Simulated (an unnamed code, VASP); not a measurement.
**LiTlS2 in VASP and in the unnamed code**

POSCAR

```
LiTlS2
1.0
    4.0644549584      0.0000000000      0.0000000000
   -2.0322274792      3.5199212466      0.0000000000
    0.0000000000      0.0000000000      6.6911618595
Li Tl S
1 1 2
Direct
    0.3333333333      0.6666666667     -0.0297066781
    0.6666666667      0.3333333333      0.5323353189
    0.3333333333      0.6666666667      0.3544552986
    0.6666666667      0.3333333333      0.8929160607
```

INCAR.step1

```
PREC = Accurate ; ENCUT = 650
EDIFF = 1E-5 ; ISMEAR = -1
SIGMA = 0.02 ; LREAL = False
LASPH = True ; NELM = 120
ALGO = Normal ; ISIF = 2
LWAVE = True ; LCHARG = False
NBANDS = 22 ; GGA = PE
GGA_COMPAT = False ; KPAR = 4
```

Contents of INCAR.step2:

```
PREC = Accurate ; ENCUT = 650
EDIFF = 1E-6 ; ISMEAR = -1
SIGMA = 0.02 ; LREAL = False
LASPH = True ; NELM = 120
ALGO = Normal ; ISIF = 2
LWAVE = False ; LCHARG = False
GGA = PE ; LHFCALC = True
AEXX = 0.4 ; HFSCREEN = 0.3
PRECFOCK = Normal ; NBANDS = 22
ISTART = 1 ; GGA_COMPAT = False
KPAR = 4
```

KPOINTS

```
regular mesh
0
Gamma
  6 6 2
```

Input for the unnamed code:

```yaml
crystal:
  lattice:
    - [4.0644549584, 0.0, 0.0]
    - [-2.0322274792, 3.5199212466, 0.0]
    - [0.0, 0.0, 6.6911618595]
  atoms:
    - { symbol: Li, position: [0.3333333333, 0.6666666667, -0.0297066781] }
    - { symbol: Tl, position: [0.6666666667, 0.3333333333, 0.5323353189] }
    - { symbol: S, position: [0.3333333333, 0.6666666667, 0.3544552986] }
    - { symbol: S, position: [0.6666666667, 0.3333333333, 0.8929160607] }
kpoints:
  mp_grid: { grid: [6, 6, 2] }
hamiltonian:
  xc: { exchange: pbe, correlation: pbe, exx: { coeff: 0.4, omega: 0.3 } }
scf:
  occupations: { method: fermi_dirac, width: 0.02 }
  n_extra_bands: 5
output:
  forces: true
  stress: true
  eigenvalues: true
```

Alike in both runs: task single point; functional PBE-based screened hybrid with 40 % exact exchange with a share of 0.4 of exact exchange and HFSCREEN = 0.3; k mesh 6 × 6 × 2; occupations fermi-dirac, width 0.02 eV; no spin polarisation.

|  | VASP | unnamed code |
| --- | --- | --- |
| version | VASP 6.6.1 | unnamed code |
| potentials or method | VASP PAW PBE potentials, release 64 (Li_sv, Tl_d, S) | plane waves |
| plane-wave cutoff (eV) | 650 | 420 |
| valence electrons in the cell | 28 | 28 |

The unnamed code gave:

- gap on the k mesh at the Fermi level (eV): 1.24
- pressure (GPa): -1.2
- traceless stress, the component that is largest in VASP (GPa): -0.40
- rms of the force components (eV/Å): 0.132

Task: What did VASP give for the same quantities?

Result: gap on the k mesh at the Fermi level (eV): 1.25; pressure (GPa): -1.3; traceless stress, the component that is largest in VASP (GPa): -0.43; rms of the force components (eV/Å): 0.134.

VASP's potentials were made for PBE, not for PBE-based screened hybrid with 40 % exact exchange. Atom by atom the forces differ by 0.009 eV/Å (rms over components). With one functional, cell and mesh, what is left measures potentials, basis and numerics. The unnamed code's warnings: stress exchange threshold loose, stress scf threshold loose.

The k mesh is coarse, so the values compare programs but aren't converged. Neither program's run includes spin-orbit coupling.

Cost of the runs:

- unnamed code: 36 s of wall time on 4 threads of an Arm Neoverse N1, started by `dft run input.yaml --threads 4 --pin off --max-ram 3686MiB --backend cpu --events-out ev --progress --plain --runs-dir out`.

Each time is that of a single run on a host shared with other jobs, which can slow it. A run may also have computed things that aren't shown. The unnamed code was a development build.
